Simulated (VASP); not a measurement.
# ZrB in VASP: further runs

The runs below take ZrB through single point, with PBE.

All numbers are computed with VASP 6.6.1; they aren't measurements. Logs are shortened: lines on timing, memory, paths and dates and some standing lists are left out, and cuts for length are marked.

## Step 1: The cell of the first run

Symmetry: Immm, No. 71, orthorhombic system. The conventional cell has a = 3.450 Å, b = 3.485 Å, c = 4.904 Å, α = 90.00°, β = 90.00°, γ = 90.00°. Zr (site symmetry mmm) has 6 B at 2.45 Å within 3.2 Å. B (site symmetry mmm) has 6 Zr at 2.45 Å within 3.2 Å.

## Step 2: Single point, PBE

The input, INCAR:

```
SYSTEM = ZrB
  ALGO = Normal
  EDIFF = 1E-7
  ENCUT = 520
  GGA = PE
  ISIF = 2
  ISMEAR = 0
  LASPH = .True.
  LCHARG = .False.
  LREAL = .False.
  LWAVE = .False.
  NBANDS = 14
  NELM = 60
  PREC = Accurate
  SIGMA = 0.05
```

The input, KPOINTS:

```
k-points
0
Gamma
  12 12 12
  0 0 0
```

The input, POSCAR:

```
ZrB
1.0
    0.0122606086      2.4521217160      2.4521217160
    2.4643823246      0.0000000000      2.4643823246
    2.4521217160      2.4521217160      0.0122606086
Zr B
1 1
Direct
    0.5000000000      0.5000000000      0.5000000000
    0.0000000000      0.0000000000      0.0000000000
```

Potentials or basis: VASP PAW PBE potentials, release 64 (Zr_sv, B).

The run is started by

```
cat potpaw_PBE.64/Zr_sv/POTCAR potpaw_PBE.64/B/POTCAR > POTCAR
mpirun -np 1 vasp_std > vasp.out
```

OUTCAR:

```text
SYSTEM = ZrB
   EDIFF = 1E-7
   ENCUT = 520
   GGA = PE
   ISIF = 2
   ISMEAR = 0
   LASPH = .True.
   LREAL = .False.
   NELM = 60
   PREC = Accurate

 ion  position               nearest neighbor table
   1  0.500  0.500  0.500-   2 2.45   2 2.45   2 2.45   2 2.45   2 2.45   2 2.45
   2  0.000  0.000  0.000-   1 2.45   1 2.45   1 2.45   1 2.45   1 2.45   1 2.45

  LATTYP: Found a body centered orthorhombic cell.
 ALAT       =     3.4504846684
 B/A-ratio  =     1.0100502513
 C/A-ratio  =     1.4213201632

  Lattice vectors:

 A1 = (   0.0122606086,  -2.4521217160,   2.4521217160)
 A2 = (  -0.0122606086,  -2.4521217160,  -2.4521217160)
 A3 = (   2.4521217160,   2.4521217160,   0.0122606086)

Analysis of symmetry for initial positions (statically):
=====================================================================
 Subroutine PRICEL returns:
 Original cell was already a primitive cell.

 Routine SETGRP: Setting up the symmetry group for a
 body centered orthorhombic supercell.

 Subroutine GETGRP returns: Found  8 space group operations
 (whereof  8 operations were pure point group operations)
 out of a pool of  8 trial point group operations.

The static configuration has the point symmetry D_2h.

Analysis of symmetry for dynamics (positions and initial velocities):
=====================================================================
 Subroutine PRICEL returns:
 Original cell was already a primitive cell.

 Routine SETGRP: Setting up the symmetry group for a
 body centered orthorhombic supercell.

 Subroutine GETGRP returns: Found  8 space group operations
 (whereof  8 operations were pure point group operations)
 out of a pool of  8 trial point group operations.

The dynamic configuration has the point symmetry D_2h.

 Subroutine INISYM returns: Found  8 space group operations
 (whereof  8 operations are pure point group operations),
 and found     1 'primitive' translations

----------------------------------------------------------------------------------------

                                     Primitive cell

  volume of cell :      29.4880

  direct lattice vectors                    reciprocal lattice vectors
     0.012260609  2.452121716  2.452121716    -0.204929698  0.203905050  0.204929698
     2.464382325  0.000000000  2.464382325     0.202890597 -0.203905050  0.202890597
     2.452121716  2.452121716  0.012260609     0.204929698  0.203905050 -0.204929698

  length of vectors
     3.467845461  3.485162906  3.467845461     0.354358056  0.352003491  0.354358056

  position of ions in fractional coordinates (direct lattice)
     0.500000000  0.500000000  0.500000000
[... 91 lines left out ...]
   EMIN   =  10.00;   EMAX   =-10.00  energy-range for DOS
   EFERMI =   0.00;   METHOD = LEGACY
   ISMEAR =     0;   SIGMA  =   0.05  broadening in eV -4-tet -1-fermi 0-gaus
   EFERMI_NEDOS =   21; number of points for ismear=-14 and -15
   IALGO  =     38    algorithm
   IMIX   =      4    mixing-type and parameters
     AMIX     =   0.40;   BMIX     =  1.00
     AMIX_MAG =   1.60;   BMIX_MAG =  1.00
  volume/ion in A,a.u.               =      14.74        99.50
  Fermi-wavevector in a.u.,A,eV,Ry     =   1.306843  2.469576 23.236566  1.707839
  Thomas-Fermi vector in A             =   2.437618
   LORBIT       =      0    0 simple, 1 ext, 2 COOP (PROOUT), +10 PAW based schemes
   GGA     = PE    functional components
   LHFCALC =     F    Hartree Fock is set to
   AEXX    =    0.0000 exact exchange contribution
   IVDW    =     0    specifies the selected vdW correction
   LEPSILON=     F    determine dielectric tensor
   LRPA    =     F    only Hartree local field effects (RPA)
 non-spin polarized calculation
 Gauss-broadening in eV      SIGMA  =   0.05
  energy-cutoff  :      520.00
  volume of cell :       29.49
 maximum number of plane-waves:       817
 NGX is ok and might be reduce to    28
   NGX = 13   NGY = 13   NGZ = 13

 number of electron      15.0000000 magnetization

 Free energy of the ion-electron system (eV)
  ---------------------------------------------------
  ext. energy  EPLUGINS =         0.00000000
  ---------------------------------------------------
  free energy    TOTEN  =       -16.00791249 eV

  energy without entropy =      -16.00686290  energy(sigma->0) =      -16.00738769

 E-fermi :   7.4399     XC(G=0): -11.4751

 val. band max:        7.4333184509   @ k =   0.2500   0.0833   0.0000
 cond. band min:       7.4449014533   @ k =  -0.0000   0.2500  -0.0000
 fundamental gap:      0.0115830024
 Fermi energy:         7.4399452016

 k-point     1 :       0.0000    0.0000    0.0000
  band No.  band energies     occupation
      1     -40.0369      2.00000
      2     -17.8686      2.00000
      3     -17.8618      2.00000
      4     -17.8566      2.00000
      5      -0.5879      2.00000
      6       9.1372      0.00000
      7       9.1922      0.00000
      8       9.2527      0.00000
      9      10.5875      0.00000
     10      10.5880      0.00000
     11      10.8384      0.00000
     12      10.8755      0.00000
     13      10.9136      0.00000
     14      18.4255      0.00000
[... 377 lines left out ...]
      1     -39.9930      2.00000
      2     -18.1913      2.00000
      3     -17.9500      2.00000
      4     -17.9465      2.00000
      5       1.2331      2.00000
      6       5.7324      2.00000
      7       7.0274      2.00000
      8       7.8064      0.00000
      9       9.6123      0.00000
     10      11.7128      0.00000
     11      12.9076      0.00000
     12      14.3356      0.00000
     13      16.6767      0.00000
     14      19.4203      0.00000

 [... further k-points ...]

------------------------ aborting loop because EDIFF is reached ----------------------------------------

  FORCE on cell =-STRESS in cart. coord.  units (eV):
  Direction    XX          YY          ZZ          XY          YZ          ZX
  --------------------------------------------------------------------------------------
  -------------------------------------------------------------------------------------
  Total        0.0199472      0.0228241      0.0199472      0.0000000      0.0000000     -0.1096725
  in kB        1.0837976      1.2401083      1.0837976      0.0000000      0.0000000     -5.9588565
  external PRESSURE =       1.1359012 kB  Pullay stress =       0.0000000 kB

 VOLUME and BASIS-vectors are now :
 -----------------------------------------------------------------------------
  energy-cutoff  :      520.00
  volume of cell :       29.49
      direct lattice vectors                 reciprocal lattice vectors
     0.012260609  2.452121716  2.452121716    -0.204929698  0.203905050  0.204929698
     2.464382325  0.000000000  2.464382325     0.202890597 -0.203905050  0.202890597
     2.452121716  2.452121716  0.012260609     0.204929698  0.203905050 -0.204929698

 POSITION                                       TOTAL-FORCE (eV/Angst)
 -----------------------------------------------------------------------------------
      2.46438      2.45212      2.46438         0.000000     -0.000000      0.000000
      0.00000      0.00000      0.00000        -0.000000      0.000000     -0.000000
 -----------------------------------------------------------------------------------
    total drift:                                0.000000      0.000000      0.000000

  FREE ENERGIE OF THE ION-ELECTRON SYSTEM (eV)
  ---------------------------------------------------
  free  energy   TOTEN  =       -16.0079124860 eV

  energy  without entropy=      -16.0068629017  energy(sigma->0) =      -16.00738769
```

Wall time 3 min (1 thread of Intel Xeon 8259CL, shared host); peak memory 0.26 GiB.

Results:

```
Free energy            : -16.0079 eV
Pressure               : 0.1 GPa
Band gap on the k mesh : zero (an odd number of electrons rules out a gap without spin polarisation)
```

Caveat: an odd number of electrons without spin polarisation forces a metal; a magnetic or distorted state may lie lower.

## Step 3: Single point, PBE (atoms moved at random and the cell strained at random)

The input, INCAR:

```
PREC = Accurate ; ENCUT = 520
EDIFF = 1E-7 ; ISMEAR = 0
SIGMA = 0.05 ; LREAL = F
LASPH = T ; NELM = 100
ALGO = Normal ; ISIF = 2
LWAVE = F ; LCHARG = T
GGA = PE ; LELF = T
LVHAR = T ; NBANDS = 14
```

The input, KPOINTS:

```
Automatic mesh
0
Gamma
  12 12 12
```

The input, POSCAR:

```
ZrB
1.0
    0.0369444830      2.4517487522      2.4271116279
    2.4150526118      0.0409250476      2.4231310633
    2.4662443287      2.4989599046     -0.0102666694
Zr B
1 1
Direct
    0.5023148837      0.5099526949      0.5001890876
   -0.0023148837     -0.0099526949     -0.0001890876
```

Potentials or basis: VASP PAW PBE potentials, release 64 (Zr_sv, B).

The run is started by

```
cat potpaw_PBE.64/Zr_sv/POTCAR potpaw_PBE.64/B/POTCAR > POTCAR
mpirun -np 1 vasp_std > vasp.out
```

Wall time 9.8 min (1 thread of Intel Xeon 8259CL, shared host); peak memory 0.47 GiB.

The run converged. Its results:

| Quantity | Value |
| --- | --- |
| Free energy | -15.9688 eV |
| Pressure | 3.9 GPa |
| Largest force | 0.584 eV/Å |
| Band gap on the k mesh | zero (an odd number of electrons rules out a gap without spin polarisation) |

Forces on the atoms (eV/Å):
```
Zr  -0.375 -0.091 -0.438
B    0.375  0.091  0.438
```

Stress tensor (GPa, compression positive):
```
 5.85 -2.25  0.16
-2.25  1.04  0.15
 0.16  0.15  4.73
```

Levels at points of the mesh, in eV from the Fermi level:
```csv
k point,band 6,band 7,band 8,band 9,band 10,band 11
"(0.00, 0.00, 0.00)",1.45,1.72,1.92,2.88,3.04,3.48
"(0.50, 0.00, 0.00)",-3.85,-1.41,-1.12,4.83,5.05,6.35
"(0.00, 0.50, 0.00)",-3.80,-1.42,-1.18,4.83,5.09,6.36
"(0.50, 0.50, 0.00)",-0.85,-0.72,1.90,2.29,4.68,5.80
"(0.00, 0.00, 0.50)",-3.86,-1.16,-0.94,4.66,4.97,6.13
"(0.50, 0.00, 0.50)",-0.87,-0.83,2.07,2.26,4.67,5.83
"(0.00, 0.50, 0.50)",-0.86,-0.69,2.04,2.10,4.66,5.81
"(0.50, 0.50, 0.50)",-3.82,-1.26,-0.98,4.63,5.04,6.22
```

Caveat: the cell differs from its parent crystal (atoms moved at random and the cell strained at random); the cell stands under pressure; an odd number of electrons without spin polarisation forces a metal; a magnetic or distorted state may lie lower.

(Part 1 of 2 ends here.)
